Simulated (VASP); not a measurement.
Write the native input for VASP 6.6.1 that does the following.

```yaml
Task: single point
Functional: r2SCAN
Potentials_or_basis: VASP PAW PBE potentials, release 64 (Ag, O)
Cutoff: 660 eV
k_mesh: 8 × 8 × 8
Occupations: gaussian, width 0.1 eV
Spin: no spin polarisation
Dipole_correction: no
Further_INCAR_settings: ALGO = Normal; EDIFF = 1e-06; NBANDS = 37
```

The system is Ag2O.

```xyz
6
Lattice="4.8120 0.0000 0.0000 0.0000 4.8120 0.0000 0.0000 0.0000 4.8120" Properties=species:S:1:pos:R:3 pbc="T T T"
Ag    1.2030    1.2030    1.2030
Ag    1.2030    3.6090    3.6090
Ag    3.6090    3.6090    1.2030
Ag    3.6090    1.2030    3.6090
O     0.0000    0.0000    0.0000
O     2.4060    2.4060    2.4060
```

The input as run:

POSCAR

```
Ag2O
1.0
    4.8119826442      0.0000000000      0.0000000000
    0.0000000000      4.8119826442      0.0000000000
    0.0000000000      0.0000000000      4.8119826442
Ag O
4 2
Direct
    0.2500000000      0.2500000000      0.2500000000
    0.2500000000      0.7500000000      0.7500000000
    0.7500000000      0.7500000000      0.2500000000
    0.7500000000      0.2500000000      0.7500000000
    0.0000000000      0.0000000000      0.0000000000
    0.5000000000      0.5000000000      0.5000000000
```

INCAR.step1

```
ALGO = Normal
EDIFF = 1E-5
ENCUT = 660
GGA = PE
GGA_COMPAT = False
ISMEAR = 0
LASPH = True
LCHARG = False
LREAL = False
LWAVE = True
NBANDS = 37
NELM = 120
PREC = Accurate
SIGMA = 0.1
```

INCAR.step2

```
ALGO = Normal
EDIFF = 1E-6
ENCUT = 660
GGA_COMPAT = False
ISIF = 2
ISMEAR = 0
ISTART = 1
LASPH = True
LCHARG = True
LELF = True
LMIXTAU = True
LREAL = False
LVHAR = True
LWAVE = False
METAGGA = R2SCAN
NBANDS = 37
NELM = 120
PREC = Accurate
SIGMA = 0.1
```

KPOINTS

```
k-points
0
Gamma
  8 8 8
```

Potentials or basis: VASP PAW PBE potentials, release 64 (Ag, O).

The run is started by

```console
$ cat potpaw_PBE.64/Ag/POTCAR potpaw_PBE.64/O/POTCAR > POTCAR
$ cp INCAR.step1 INCAR
$ mpirun -np 1 vasp_std > vasp.out
$ cp INCAR.step2 INCAR
$ mpirun -np 1 vasp_std > vasp.out
```

Results of the run:

The pressure is -2.8 GPa. The band gap on the k mesh is 0.19 eV.

Caveat: semilocal functionals underestimate gaps, and a narrow one can read as zero; the PAW data sets were made with another functional, which shifts forces and pressure a little.

It took 14 min on 1 thread of Oxide Virtual Turin-like Processor, on a shared host, peak memory 0.32 GiB.
